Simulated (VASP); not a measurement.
# Si (a cell with a defect) in VASP: single point with PBEsol

Aim: the single point of Si (a cell with a defect) with PBEsol.

Program: VASP 6.6.1. These are calculated values, not measurements. Logs are shortened: lines on timing, memory, paths and dates and some standing lists are left out, and cuts for length are marked.

### Step 1. The cell of the first run

The cell holds a defect, 17 atoms: a = 7.679 Å, b = 7.679 Å, c = 7.679 Å, α = 60.00°, β = 60.00°, γ = 60.00°.

### Step 2. Single point, PBEsol

INCAR reads:

```
SYSTEM = Si
  ALGO = Normal
  EDIFF = 1E-6
  ENCUT = 400
  GGA = PS
  GGA_COMPAT = .False.
  ISIF = 2
  ISMEAR = 0
  LASPH = .True.
  LCHARG = .False.
  LREAL = .False.
  LWAVE = .False.
  NBANDS = 48
  NELM = 120
  PREC = Accurate
  SIGMA = 0.05
```

KPOINTS reads:

```
k-points
0
Gamma
  2 2 2
  0 0 0
```

POSCAR reads:

```
Si
1.0
    0.0000000000      5.4300000000      5.4300000000
    5.4300000000      0.0000000000      5.4300000000
    5.4300000000      5.4300000000      0.0000000000
Si
17
Direct
    0.0109293738      0.0107407919     -0.0224260589
    0.1276493554      0.1274340700      0.1162313076
   -0.0202681400     -0.0204519337      0.4846506446
    0.1059506446      0.1057718232      0.6108992634
    0.0125364641      0.4990948435      0.0036226519
    0.1488860037      0.6168241252      0.1212779006
    0.0104311234      0.4726524862      0.5153762431
    0.1275256906      0.6110310313      0.6319848066
    0.4993123389      0.0122963168      0.0036112339
    0.6170265193      0.1486799263      0.1212476980
    0.4728441068      0.0102400552      0.5153299263
    0.6112101289      0.1273132597      0.6319736648
    0.5172890424      0.5170767035      0.0215500000
    0.6430196133      0.6427827808      0.1469181400
    0.4991869245      0.4989723757      0.5163600368
    0.6165594843      0.6163731123      0.6533141805
    0.8155627072      0.8153511050      0.3201037753
```

Potentials or basis: VASP PAW PBE potentials, release 64 (Si).

Started as:

```console
$ cat potpaw_PBE.64/Si/POTCAR > POTCAR
$ mpirun -np 1 vasp_std > vasp.out
```

OUTCAR:

```text
SYSTEM = Si
   EDIFF = 1E-6
   ENCUT = 400
   GGA = PS
   ISIF = 2
   ISMEAR = 0
   LASPH = .True.
   LREAL = .False.
   NELM = 120
   PREC = Accurate

 ion  position               nearest neighbor table
   1  0.011  0.011  0.978-   4 2.33   2 2.33  17 2.40  10 2.47   6 2.47
   2  0.128  0.127  0.116-   3 2.33   5 2.33   9 2.33   1 2.33
   3  0.980  0.980  0.485-  12 2.33   8 2.33   2 2.33   4 2.37  17 3.09
   4  0.106  0.106  0.611-   1 2.33   7 2.33  11 2.33   3 2.37
   5  0.013  0.499  0.004-   6 2.33  14 2.33   2 2.33   8 2.33
   6  0.149  0.617  0.121-  13 2.33   5 2.33  17 2.39   1 2.47   7 2.47
   7  0.010  0.473  0.515-   4 2.33   8 2.33  17 2.40  16 2.47   6 2.47
   8  0.128  0.611  0.632-   3 2.33  15 2.33   5 2.33   7 2.33
   9  0.499  0.012  0.004-  10 2.33  14 2.33   2 2.33  12 2.33
  10  0.617  0.149  0.121-  13 2.33   9 2.33  17 2.39   1 2.47  11 2.47
  11  0.473  0.010  0.515-   4 2.33  12 2.33  17 2.40  16 2.47  10 2.47
  12  0.611  0.127  0.632-   3 2.33  15 2.33   9 2.33  11 2.33
  13  0.517  0.517  0.022-  16 2.33  10 2.33   6 2.33  14 2.36
  14  0.643  0.643  0.147-   5 2.33   9 2.33  15 2.33  13 2.36
  15  0.499  0.499  0.516-  16 2.33  14 2.33   8 2.33  12 2.33
  16  0.617  0.616  0.653-  13 2.33  15 2.33  17 2.39  11 2.47   7 2.47
  17  0.816  0.815  0.320-   6 2.39  10 2.39  16 2.39  11 2.40   7 2.40   1 2.40   3 3.09

  LATTYP: Found a face centered cubic cell.
 ALAT       =    10.8600000000

  Lattice vectors:

 A1 = (   0.0000000000,   5.4300000000,   5.4300000000)
 A2 = (   5.4300000000,   0.0000000000,   5.4300000000)
 A3 = (   5.4300000000,   5.4300000000,   0.0000000000)

Analysis of symmetry for initial positions (statically):
=====================================================================
 Subroutine PRICEL returns:
 Original cell was already a primitive cell.

 Routine SETGRP: Setting up the symmetry group for a
 face centered cubic supercell.

 Subroutine GETGRP returns: Found  1 space group operations
 (whereof  1 operations were pure point group operations)
 out of a pool of 48 trial point group operations.

The static configuration has the point symmetry C_1 .

Analysis of symmetry for dynamics (positions and initial velocities):
=====================================================================
 Subroutine PRICEL returns:
 Original cell was already a primitive cell.

 Routine SETGRP: Setting up the symmetry group for a
 face centered cubic supercell.

 Subroutine GETGRP returns: Found  1 space group operations
 (whereof  1 operations were pure point group operations)
 out of a pool of 48 trial point group operations.

The dynamic configuration has the point symmetry C_1 .

 Subroutine INISYM returns: Found  1 space group operations
 (whereof  1 operations are pure point group operations),
 and found     1 'primitive' translations

----------------------------------------------------------------------------------------

                                     Primitive cell

  volume of cell :     320.2060

  direct lattice vectors                    reciprocal lattice vectors
     0.000000000  5.430000000  5.430000000    -0.092081031  0.092081031  0.092081031
     5.430000000  0.000000000  5.430000000     0.092081031 -0.092081031  0.092081031
     5.430000000  5.430000000  0.000000000     0.092081031  0.092081031 -0.092081031

  length of vectors
     7.679179644  7.679179644  7.679179644     0.159489025  0.159489025  0.159489025

  position of ions in fractional coordinates (direct lattice)
     0.010929374  0.010740792  0.977573941
     0.127649355  0.127434070  0.116231308
     0.979731860  0.979548066  0.484650645
     0.105950645  0.105771823  0.610899263
     0.012536464  0.499094844  0.003622652
     0.148886004  0.616824125  0.121277901
[... 9 lines left out ...]
     0.616559484  0.616373112  0.653314180
     0.815562707  0.815351105  0.320103775

  ion indices of the primitive-cell ions
   primitive index   ion index
                 1           1
                 2           2
                 3           3
                 4           4
                 5           5
                 6           6
[... 9 lines left out ...]
                16          16
                17          17

----------------------------------------------------------------------------------------

 KPOINTS: k-points

Automatic generation of k-mesh.
 Grid dimensions read from file:
 generate k-points for:    2    2    2

 Generating k-lattice:

  Cartesian coordinates                     Fractional coordinates (reciprocal lattice)
    -0.046040516  0.046040516  0.046040516     0.500000000  0.000000000  0.000000000
     0.046040516 -0.046040516  0.046040516     0.000000000  0.500000000  0.000000000
     0.046040516  0.046040516 -0.046040516     0.000000000  0.000000000  0.500000000

  Length of vectors
     0.079744512  0.079744512  0.079744512

  Shift w.r.t. Gamma in fractional coordinates (k-lattice)
     0.000000000  0.000000000  0.000000000

 Subroutine IBZKPT returns following result:
 ===========================================

 Found      8 irreducible k-points:

 Following reciprocal coordinates:
            Coordinates               Weight
  0.000000  0.000000  0.000000      1.000000
  0.500000  0.000000  0.000000      1.000000
  0.000000  0.500000  0.000000      1.000000
  0.000000  0.000000  0.500000      1.000000
  0.500000  0.500000  0.500000      1.000000
  0.500000  0.500000  0.000000      1.000000
  0.000000  0.500000  0.500000      1.000000
  0.500000  0.000000  0.500000      1.000000
   k-points           NKPTS =      8   k-points in BZ     NKDIM =      8   number of bands    NBANDS=     48
   number of dos      NEDOS =    301   number of ions     NIONS =     17
   total plane-waves  NPLWV = 125000
   dimension x,y,z NGX =    50 NGY =   50 NGZ =   50
   dimension x,y,z NGXF=   100 NGYF=  100 NGZF=  100
   ions per type =              17
   NGX,Y,Z   is equivalent  to a cutoff of  10.82, 10.82, 10.82 a.u.
   NGXF,Y,Z  is equivalent  to a cutoff of  21.65, 21.65, 21.65 a.u.
 SYSTEM =  Si
   PREC   = accura    normal or accurate (medium, high low for compatibility)
   ISTART =      0    job   : 0-new  1-cont  2-samecut
   ICHARG =      2    charge: 1-file 2-atom 10-const
   ISPIN  =      1    spin polarized calculation?
   LNONCOLLINEAR =      F non collinear calculations
   LSORBIT =      F    spin-orbit coupling
   LASPH  =      T    aspherical Exc in radial PAW
   ENCUT  =  400.0 eV  29.40 Ry    5.42 a.u.  12.52 12.52 12.52*2*pi/ulx,y,z
   NELM   =    120;   NELMIN=  2; NELMDL= -5     # of ELM steps
   EDIFF  = 0.1E-05   stopping-criterion for ELM
   LREAL  =      F    real-space projection
   EDIFFG = 0.1E-04   stopping-criterion for IOM
   NSW    =      0    number of steps for IOM
   IBRION =     -1    ionic relax: 0-MD 1-quasi-New 2-CG
   NFREE  =      0    steps in history (QN), initial steepest desc. (CG)
   ISIF   =      2    stress and relaxation
   ISYM   =      2    0-nonsym 1-usesym 2-fastsym
   POTIM  = 0.5000    time-step for ionic-motion
   TEBEG  =    0.0;   TEEND  =   0.0 temperature during run
   PSTRESS=    0.0 pullay stress
   NELECT =      68.0000    total number of electrons
   NUPDOWN=      -1.0000    fix difference up-down
   EMIN   =  10.00;   EMAX   =-10.00  energy-range for DOS
   EFERMI =   0.00;   METHOD = LEGACY
   ISMEAR =     0;   SIGMA  =   0.05  broadening in eV -4-tet -1-fermi 0-gaus
   EFERMI_NEDOS =   21; number of points for ismear=-14 and -15
   IALGO  =     38    algorithm
   IMIX   =      4    mixing-type and parameters
     AMIX     =   0.40;   BMIX     =  1.00
     AMIX_MAG =   1.60;   BMIX_MAG =  1.00
  volume/ion in A,a.u.               =      18.84       127.11
  Fermi-wavevector in a.u.,A,eV,Ry     =   0.976715  1.845724 12.979587  0.953973
  Thomas-Fermi vector in A             =   2.107356
   LORBIT       =      0    0 simple, 1 ext, 2 COOP (PROOUT), +10 PAW based schemes
   GGA     = PS    functional components
   LHFCALC =     F    Hartree Fock is set to
   AEXX    =    0.0000 exact exchange contribution
   IVDW    =     0    specifies the selected vdW correction
   LEPSILON=     F    determine dielectric tensor
   LRPA    =     F    only Hartree local field effects (RPA)
 non-spin polarized calculation
 Gauss-broadening in eV      SIGMA  =   0.05
  energy-cutoff  :      400.00
  volume of cell :      320.21
 maximum number of plane-waves:      5817
   NGX = 25   NGY = 25   NGZ = 25

 number of electron      68.0000000 magnetization

 Free energy of the ion-electron system (eV)
  ---------------------------------------------------
  ext. energy  EPLUGINS =         0.00000000
  ---------------------------------------------------
  free energy    TOTEN  =       -93.62036994 eV

  energy without entropy =      -93.61137317  energy(sigma->0) =      -93.61587156

 E-fermi :   6.5965     XC(G=0):  -9.8219

 val. band max:        6.5946757588   @ k =   0.5000   0.5000   0.5000
 cond. band min:       6.6189534496   @ k =   0.0000   0.0000   0.0000
 fundamental gap:      0.0242776908
 Fermi energy:         6.5965169585

 k-point     1 :       0.0000    0.0000    0.0000
  band No.  band energies     occupation
      1      -6.2832      2.00000
      2      -3.9418      2.00000
      3      -3.6845      2.00000
      4      -3.6831      2.00000
      5      -3.4353      2.00000
      6      -2.5903      2.00000
[... 38 lines left out ...]
     45       8.6420      0.00000
     46       8.7499      0.00000

 k-point     2 :       0.5000    0.0000    0.0000
  band No.  band energies     occupation
      1      -5.8060      2.00000
      2      -5.0612      2.00000
      3      -3.6609      2.00000
      4      -3.4958      2.00000
      5      -3.2416      2.00000
      6      -3.0715      2.00000
[... 38 lines left out ...]
     45       9.4075      0.00000
     46      10.0249      0.00000

 k-point     3 :       0.0000    0.5000    0.0000
  band No.  band energies     occupation
      1      -5.8060      2.00000
      2      -5.0612      2.00000
      3      -3.6608      2.00000
      4      -3.4958      2.00000
      5      -3.2417      2.00000
      6      -3.0714      2.00000
[... 38 lines left out ...]
     45       9.4077      0.00000
     46      10.0253      0.00000

 k-point     4 :       0.0000    0.0000    0.5000
  band No.  band energies     occupation
      1      -5.8056      2.00000
      2      -5.0621      2.00000
      3      -3.6605      2.00000
      4      -3.4954      2.00000
      5      -3.2439      2.00000
      6      -3.0690      2.00000
[... 38 lines left out ...]
     45       9.4126      0.00000
     46      10.0306      0.00000

 k-point     5 :       0.5000    0.5000    0.5000
  band No.  band energies     occupation
      1      -5.8828      2.00000
      2      -4.9347      2.00000
      3      -3.4634      2.00000
      4      -3.4620      2.00000
      5      -3.4178      2.00000
      6      -3.0468      2.00000
[... 38 lines left out ...]
     45       9.7268      0.00000
     46      10.0977      0.00000

 k-point     6 :       0.5000    0.5000    0.0000
  band No.  band energies     occupation
      1      -5.6754      2.00000
      2      -4.7670      2.00000
      3      -4.1218      2.00000
      4      -3.9368      2.00000
      5      -3.8520      2.00000
      6      -3.6735      2.00000
[... 38 lines left out ...]
     45      10.3092      0.00000
     46      10.3399      0.00000

 k-point     7 :       0.0000    0.5000    0.5000
  band No.  band energies     occupation
      1      -5.6760      2.00000
      2      -4.7655      2.00000
      3      -4.1214      2.00000
      4      -3.9375      2.00000
      5      -3.8516      2.00000
      6      -3.6745      2.00000
[... 38 lines left out ...]
     45      10.3103      0.00000
     46      10.3381      0.00000

 k-point     8 :       0.5000    0.0000    0.5000
  band No.  band energies     occupation
      1      -5.6759      2.00000
      2      -4.7656      2.00000
      3      -4.1214      2.00000
      4      -3.9375      2.00000
      5      -3.8516      2.00000
      6      -3.6744      2.00000
[... 38 lines left out ...]
     45      10.3103      0.00000
     46      10.3381      0.00000
 [bands above 46 left out]

------------------------ aborting loop because EDIFF is reached ----------------------------------------

  FORCE on cell =-STRESS in cart. coord.  units (eV):
  Direction    XX          YY          ZZ          XY          YZ          ZX
  --------------------------------------------------------------------------------------
  -------------------------------------------------------------------------------------
  Total        5.7113244      5.7096550      5.6807385     -0.8677411     -0.8688910     -0.8685431
  in kB       28.5770852     28.5687321     28.4240461     -4.3418144     -4.3475682     -4.3458275
  external PRESSURE =      28.5232878 kB  Pullay stress =       0.0000000 kB

 VOLUME and BASIS-vectors are now :
 -----------------------------------------------------------------------------
  energy-cutoff  :      400.00
  volume of cell :      320.21
      direct lattice vectors                 reciprocal lattice vectors
     0.000000000  5.430000000  5.430000000    -0.092081031  0.092081031  0.092081031
     5.430000000  0.000000000  5.430000000     0.092081031 -0.092081031  0.092081031
     5.430000000  5.430000000  0.000000000     0.092081031  0.092081031 -0.092081031

 POSITION                                       TOTAL-FORCE (eV/Angst)
 -----------------------------------------------------------------------------------
      5.36655      5.36757      0.11767        -0.007405     -0.007258     -0.005044
      1.32310      1.32427      1.38510        -0.007935     -0.007942      0.002731
      7.95060      7.95160     10.63889        -0.018468     -0.018332     -0.017010
      3.89152      3.89250      1.14965        -0.014531     -0.014466     -0.012751
      2.72976      0.08774      2.77816        -0.003791      0.003707      0.003033
      4.00789      1.46699      4.15781        -0.000136      0.004817      0.003033
[... 9 lines left out ...]
      6.89440      6.89541      6.69482         0.004779      0.005130      0.003210
      6.16552      6.16667      8.85586         0.015741      0.015485      0.015586
 -----------------------------------------------------------------------------------
    total drift:                               -0.000072     -0.000078      0.000187

  FREE ENERGIE OF THE ION-ELECTRON SYSTEM (eV)
  ---------------------------------------------------
  free  energy   TOTEN  =       -93.6203699417 eV

  energy  without entropy=      -93.6113731721  energy(sigma->0) =      -93.61587156
```

Wall time 2.4 min (1 thread of Intel Xeon 8481C, shared host); peak memory 0.34 GiB.

What came out:

```
Free energy            : -93.6204 eV
Pressure               : 2.9 GPa
Largest force          : 0.031 eV/Å
Band gap on the k mesh : 0.02 eV
```

Forces in eV/Å, atoms in the order of the input:
```
Si  -0.007 -0.007 -0.005
Si  -0.008 -0.008  0.003
Si  -0.018 -0.018 -0.017
Si  -0.015 -0.014 -0.013
Si  -0.004  0.004  0.003
Si   0.000  0.005  0.003
Si  -0.007 -0.002 -0.004
Si  -0.005  0.004 -0.006
Si   0.004 -0.004  0.003
Si   0.005  0.000  0.003
Si  -0.002 -0.007 -0.004
Si   0.004 -0.005 -0.005
Si   0.011  0.011  0.011
Si   0.016  0.015  0.013
Si   0.006  0.006 -0.004
Si   0.005  0.005  0.003
Si   0.016  0.015  0.016
```

Caveat: the k points lie up to 0.50 Å⁻¹ apart; the PAW data sets were made with another functional, which shifts forces and pressure a little.
